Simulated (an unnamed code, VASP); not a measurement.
# Two plane-wave programs on OsBrCl

Contents of POSCAR:

```
OsBrCl
1.0
    3.7160303844      0.0000000000      0.0000000000
   -1.8580151922      3.2181767141      0.0000000000
    0.0000000000      0.0000000000     29.9062340536
Os Cl Br
1 1 1
Direct
    0.0000000000      0.0000000000      0.3016662236
    0.3333333333      0.6666666667      0.3418530660
    0.6666666667      0.3333333333      0.2593025084
```

Contents of INCAR.step1:

```
ALGO = Normal ; DIPOL = 0.5 0.5 0.301
EDIFF = 1E-4 ; ENCUT = 520
GGA = PE ; IDIPOL = 3
ISMEAR = 0 ; LASPH = True
LCHARG = False ; LDIPOL = True
LREAL = False ; LWAVE = True
NBANDS = 18 ; NELM = 60
PREC = Accurate ; SIGMA = 0.01
```

The input INCAR.step2:

```
ALGO = Normal ; DIPOL = 0.5 0.5 0.301
EDIFF = 1E-6 ; ENCUT = 520
IDIPOL = 3 ; ISIF = 2
ISMEAR = 0 ; ISTART = 1
LASPH = True ; LCHARG = False
LDIPOL = True ; LMIXTAU = True
LREAL = False ; LWAVE = False
METAGGA = R2SCAN ; NBANDS = 18
NELM = 60 ; PREC = Accurate
SIGMA = 0.01
```

File KPOINTS:

```
k-points
0
Gamma
  12 12 1
```

Input for the unnamed code:

```yaml
crystal:
  lattice:
    - [3.7160303844, 0.0, 0.0]
    - [-1.8580151922, 3.2181767141, 0.0]
    - [0.0, 0.0, 29.9062340536]
  atoms:
    - { symbol: Os, position: [0.0, 0.0, 0.3016662236] }
    - { symbol: Cl, position: [0.3333333333, 0.6666666667, 0.341853066] }
    - { symbol: Br, position: [0.6666666667, 0.3333333333, 0.2593025084] }
  periodic: [true, true, false]
kpoints:
  mp_grid: { grid: [12, 12, 1] }
  band_path:
    path:
      - [0.0, 0.0, 0.0]
      - [0.5, 0.0, 0.0]
      - [0.3333333333, 0.3333333333, 0.0]
      - [0.0, 0.234375, 0.0]
      - [0.0, 0.25, 0.0]
    npoints: 1
hamiltonian:
  xc: r2scan
scf:
  occupations: { method: fixed }
  n_extra_bands: 4
output:
  forces: true
  stress: true
  eigenvalues: true
```

Alike in both runs: task single point; functional r2SCAN; k mesh 12 × 12 × 1; no spin polarisation.

|  | VASP | unnamed code |
| --- | --- | --- |
| version | VASP 6.6.1 | unnamed code |
| potentials or method | VASP PAW PBE potentials, release 64 (Os, Cl, Br) | plane waves, PAW |
| plane-wave cutoff (eV) | 520 | 500 |
| occupations | gaussian, width 0.01 eV | fixed |
| valence electrons in the cell | 22 | 30 |

VASP gave:

- gap on the k mesh at the Fermi level (eV): 1.74
- rms of the force components (eV/Å): 0.035

**Question.** What did the unnamed code give for the same quantities?

**Answer.** gap on the k mesh at the Fermi level (eV): 1.75; rms of the force components (eV/Å): 0.000.

VASP's potentials were made for PBE, not for r2SCAN. Atom by atom the forces differ by 0.035 eV/Å (rms over components). VASP's potentials hold 22 valence electrons a cell and the unnamed code's 30, so a difference there can come from the potentials and not from the codes.

Spin-orbit coupling is off throughout.

Time and hardware:

|  | unnamed code | VASP |
| --- | --- | --- |
| wall time | 23 s | not given |
| run on | 4 threads | 1 core |
| processor | Arm Neoverse N1 | Intel Xeon 6975P-C (Granite Rapids) |
| launch command | `dft run input.yaml --threads 4 --pin off --max-ram 5529MiB --backend cpu --events-out ev --progress --plain --runs-dir out` | `mpirun -np 1 vasp_std > vasp.out` |

Each time is that of a single run on a shared host, so it is rough. A time includes anything else that the run computed. The unnamed code was a development build.
